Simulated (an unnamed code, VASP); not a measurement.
# W in VASP and in the unnamed code

```
CELL_PARAMETERS angstrom
2.96454 0.00000 0.00000
-1.48227 2.56737 0.00000
0.00000 0.00000 13.03290
ATOMIC_POSITIONS crystal
W 0.00000 0.00000 0.75000
W 0.33333 0.66667 0.91785
W 0.66667 0.33333 0.08215
W 0.00000 0.00000 0.25000
W 0.66667 0.33333 0.41785
W 0.33333 0.66667 0.58215
```

Alike in both runs: functional PBE; k mesh 6 × 6 × 2; occupations gaussian, width 0.1 eV; no spin polarisation.

The unnamed code relaxed the structure, and its values are those at the end. VASP's run is a single point on that final structure, the one shown.

|  | VASP | unnamed code |
| --- | --- | --- |
| version | VASP 6.6.1 | unnamed code |
| potentials or method | VASP PAW PBE potentials, release 64 (W_sv) | scalar-relativistic, plane waves, PAW |
| plane-wave cutoff (eV) | 520 | 420 |
| valence electrons in the cell | 84 | 84 |

```tsv
	VASP	unnamed code	unnamed code less VASP
gap on the k mesh at the Fermi level (eV)	none	none	-
pressure (GPa)	0.5	0.0	-0.47
```

A gap of «none» marks a metal or a gap that the smearing closes. The functional is the same, so the differences come from potentials, cutoffs and numerics.

The k mesh is coarse, so the values compare programs but aren't converged. Spin-orbit coupling is off throughout.

Time and hardware:

- unnamed code: 33 s of wall time on 1 thread of an Intel Xeon at 2.5 GHz (Skylake/Cascade Lake), started by `dft run input.yaml --threads 1 --pin off --max-ram 2560MiB --backend cpu --events-out ev --progress --plain --runs-dir out`.

Each time is that of a single run on a shared host, so it is rough. The unnamed code's time covers its whole relaxation, of 4 steps. The unnamed code was a development build. These times show the scale of the cost.
